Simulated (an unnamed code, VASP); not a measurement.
**Two plane-wave programs on Si2B3**

Contents of INCAR:

```
SYSTEM = Si2B3
PREC = Accurate
ENCUT = 600
EDIFF = 1E-6
ISMEAR = 0
SIGMA = 0.1
LREAL = .False.
LASPH = .True.
NELM = 60
ALGO = Normal
ISIF = 3
LWAVE = .False.
LCHARG = .False.
GGA = PE
IBRION = 2
NSW = 100
EDIFFG = -0.01
```

KPOINTS

```
Automatic mesh
0
Gamma
  12 12 12
  0 0 0
```

The input POSCAR:

```
Si2B3
1.0
    1.4880381227      0.8591192107      5.9604899205
   -1.4880381227      0.8591192107      5.9604899205
    0.0000000000     -1.7182384215      5.9604899205
Si B
2 3
Direct
    0.4013736951      0.4013736951      0.4013736951
    0.5986263049      0.5986263049      0.5986263049
    0.0000000000      0.0000000000      0.0000000000
    0.1751181508      0.1751181508      0.1751181508
    0.8248818492      0.8248818492      0.8248818492
```

Input for the unnamed code:

```yaml
crystal:
  lattice:
    - [1.4880381227, 0.8591192107, 5.9604899205]
    - [-1.4880381227, 0.8591192107, 5.9604899205]
    - [0.0, -1.7182384215, 5.9604899205]
  atoms:
    - { symbol: Si, position: [0.4013736951, 0.4013736951, 0.4013736951] }
    - { symbol: Si, position: [0.5986263049, 0.5986263049, 0.5986263049] }
    - { symbol: B, position: [0.0, 0.0, 0.0] }
    - { symbol: B, position: [0.1751181508, 0.1751181508, 0.1751181508] }
    - { symbol: B, position: [0.8248818492, 0.8248818492, 0.8248818492] }
basis:
  ecutwfc: 420
kpoints:
  mp_grid: { grid: [12, 12, 12] }
hamiltonian:
  xc: pbe
scf:
  occupations: { method: gaussian, width: 0.1 }
output:
  forces: true
  stress: true
  eigenvalues: true
relax:
  adjacent_minimum: "off"
  f_tol: 0.01
  max_steps: 80
  cell: { stress_tol: 0.05 }
```

Alike in both runs: task relaxation of cell and atoms; functional PBE; k mesh 12 × 12 × 12; occupations gaussian, width 0.1 eV; no spin polarisation.

|  | VASP | unnamed code |
| --- | --- | --- |
| version | VASP 6.6.1 | unnamed code |
| potentials or method | VASP PAW PBE potentials, release 64 (Si, B) | scalar-relativistic, plane waves, PAW |
| plane-wave cutoff (eV) | 600 | 420 |
| valence electrons in the cell | 17 | 17 |

|  | VASP | unnamed code | unnamed code less VASP |
| --- | --- | --- | --- |
| gap on the k mesh at the Fermi level, each at its own relaxed structure (eV) | none | none | - |
| relaxed volume (Å³/atom) | 9.15 | 9.15 | -0.003 |
| relaxed length of the cell vector where the two differ most in proportion (Å) | 6.182 | 6.182 | 0.0000 |

A gap of «none» marks a metal or a gap that the smearing closes.

Run times:

|  | unnamed code | VASP |
| --- | --- | --- |
| wall time | 45 s | not given |
| run on | 1 thread | 1 core |
| processor | Arm Neoverse V2 | Intel Xeon 8259CL |
| launch command | `dft run input.yaml --threads 1 --pin off --max-ram 2560MiB --backend cpu --events-out ev --progress --plain --runs-dir out` | `mpirun -np 1 vasp_std > vasp.out` |

Each time is that of a single run on a host shared with other jobs, which can slow it. The unnamed code's time covers its whole relaxation, of 7 steps. The unnamed code was a development build.
